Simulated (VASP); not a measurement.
Input of a VASP 6.6.1 run:

File POSCAR:

```
Cs
1.0
    5.5659085693      0.0000000000      0.0000000000
   -2.7829542847      4.8202182162      0.0000000000
    0.0000000000      0.0000000000     18.5215751700
Cs
4
Direct
    0.0000000000      0.0000000000      0.0000000000
    0.3333333300      0.6666666700      0.2500000000
    0.0000000000      0.0000000000      0.5000000000
    0.6666666700      0.3333333300      0.7500000000
```

INCAR.step1

```
SYSTEM = Cs
ALGO = Normal
EDIFF = 1E-5
EDIFFG = -0.005
ENCUT = 550
GGA = PE
GGA_COMPAT = .False.
IBRION = 2
ISIF = 3
ISMEAR = 0
KPAR = 4
LASPH = .True.
LCHARG = .False.
LREAL = .False.
LWAVE = .True.
NELM = 120
NELMIN = 4
NSW = 100
PREC = Accurate
SIGMA = 0.1
```

File INCAR.step2:

```
SYSTEM = Cs
ALGO = Normal
EDIFF = 1E-7
EDIFFG = -0.005
ENCUT = 550
GGA_COMPAT = .False.
IBRION = 2
ISIF = 3
ISMEAR = 0
ISTART = 1
KPAR = 4
LASPH = .True.
LCHARG = .False.
LMIXTAU = .True.
LREAL = .False.
LWAVE = .False.
METAGGA = R2SCAN
NELM = 120
NELMIN = 4
NSW = 100
PREC = Accurate
SIGMA = 0.1
```

KPOINTS

```
k-points
0
Gamma
  9 9 4
  0 0 0
```

Potentials or basis: VASP PAW PBE potentials, release 64 (Cs_sv).

Launch:

```sh
$ cat potpaw_PBE.64/Cs_sv/POTCAR > POTCAR
$ cp INCAR.step1 INCAR
$ mpirun -np 4 vasp_std > vasp.out
$ cp INCAR.step2 INCAR
$ mpirun -np 4 vasp_std > vasp.out
```

(1) Predict the band gap on the k mesh.

(2) Predict the relaxed cell.

Results:

(1) zero (bands 18 and 19 overlap by 1.76 eV).

(2) a = 5.567 Å, b = 5.567 Å, c = 18.438 Å, α = 90.00°, β = 90.00°, γ = 120.00°.

Caveat: spin-orbit coupling is left out, which moves the levels of the heavy elements.

Cost: the r2SCAN cell relaxation behind this (4 atoms in its input) took 85 min of wall time on 4 MPI ranks of AMD EPYC 7R13 (Zen 3). The host was shared with other jobs, which can slow a run.
